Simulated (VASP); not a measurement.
Runs of VASP 6.6.1 on O. The structure is that of space group I4/mmm (No. 139), or close to it. The cells are those of the table. 

```tsv
cell	gap on the mesh (eV)	pressure (GPa)	largest force (eV/Å)
a = 5.001, b = 5.003, c = 2.462 Å, angles 75.7, 75.8, 28.5°, 2 atoms	none	(a)	2.70
a = 4.607, b = 4.609, c = 2.391 Å, angles 74.9, 75.0, 30.1°, 2 atoms	none	(b)	6.41
a = 5.349, b = 5.351, c = 2.365 Å, angles 77.2, 77.3, 25.5°, 2 atoms	none	-17.6	6.64
a = 4.463, b = 4.466, c = 2.440 Å, angles 74.1, 74.2, 31.7°, 2 atoms	none	27.7	13.00
a = 5.091, b = 5.092, c = 2.251 Å, angles 77.2, 77.3, 25.5°, 2 atoms	none	-8.6	4.72
```

Alike in all rows: task single point; level PBEsol; potentials or basis VASP PAW PBE potentials, release 64 (O); no spin polarisation; k mesh 22 × 22 × 22; cutoff (eV) 600; smearing gaussian 0.15 eV.

Problem. Fill in the values left out.

Solution. (a) -9.8; (b) 13.9.

Caveats: this functional lacks dispersion, which holds the molecules together, so the pressure and a relaxed volume are unreliable; the PAW data sets were made with another functional, which shifts forces and pressure a little; spin is off for a triplet molecule (at least some runs); the standard files for N, O and F lose accuracy on very short bonds (at least some runs); the stress differs along the axes, from -20 to -5 GPa (at least some runs); the stress differs along the axes, from -3 to 48 GPa (at least some runs); the stress differs along the axes, from -52 to -0 GPa (at least some runs).

A gap of «none» marks levels without a gap at the run's occupations.

Timing: 5 timed runs behind this (PBEsol single point; inputs of 2 atoms) took 13 to 18 min of wall time each (median 14 min), on one MPI rank of virtual AMD Turin. Launch command: `mpirun -np 1 vasp_std > vasp.out`. The hosts were shared with other jobs, which can slow a run.
